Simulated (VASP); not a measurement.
Wanted: the native input for a VASP 6.6.1 run.

* Task: single point
* Functional: PBE
* Potentials or basis: VASP PAW PBE potentials, release 64 (Fe)
* Cutoff: 520 eV
* k mesh: 17 × 17 × 17
* Occupations: fermi-dirac, width 0.136057 eV
* Spin: no spin polarisation
* Dipole correction: no
* Further INCAR settings: ALGO = Normal; EDIFF = 1e-07; NBANDS = 10

The structure of Fe lies in POSCAR:

```
Fe
1.0
   -1.3814299398      1.3814299398      1.3814299398
    1.3814299398     -1.3814299398      1.3814299398
    1.3814299398      1.3814299398     -1.3814299398
Fe
1
Direct
    0.0000000000      0.0000000000      0.0000000000
```

One way to write it, as run:

INCAR

```
SYSTEM = Fe
  PREC = Accurate
  ENCUT = 520
  EDIFF = 1E-7
  ISMEAR = -1
  SIGMA = 0.13605693000000002
  LREAL = .False.
  LASPH = .True.
  NELM = 100
  ALGO = Normal
  ISIF = 2
  LWAVE = .False.
  LCHARG = .False.
  GGA = PE
  NBANDS = 10
```

KPOINTS

```
Automatic mesh
0
Gamma
  17 17 17
  0 0 0
```

Potentials or basis: VASP PAW PBE potentials, release 64 (Fe).

The run is started by

```sh
$ cat potpaw_PBE.64/Fe/POTCAR > POTCAR
$ mpirun -np 1 vasp_std > vasp.out
```

It gave:

The pressure is 0.1 GPa. The band gap on the k mesh is zero (band 4 reaches 7.65 eV, above the bottom of band 5 at 5.66 eV).

Caveat: the run has no spin polarisation.

Wall time 6.3 s on 1 thread of Intel(R) Xeon(R) 6975P-C (Granite Rapids), with other jobs on the host, peak memory 0.13 GiB.
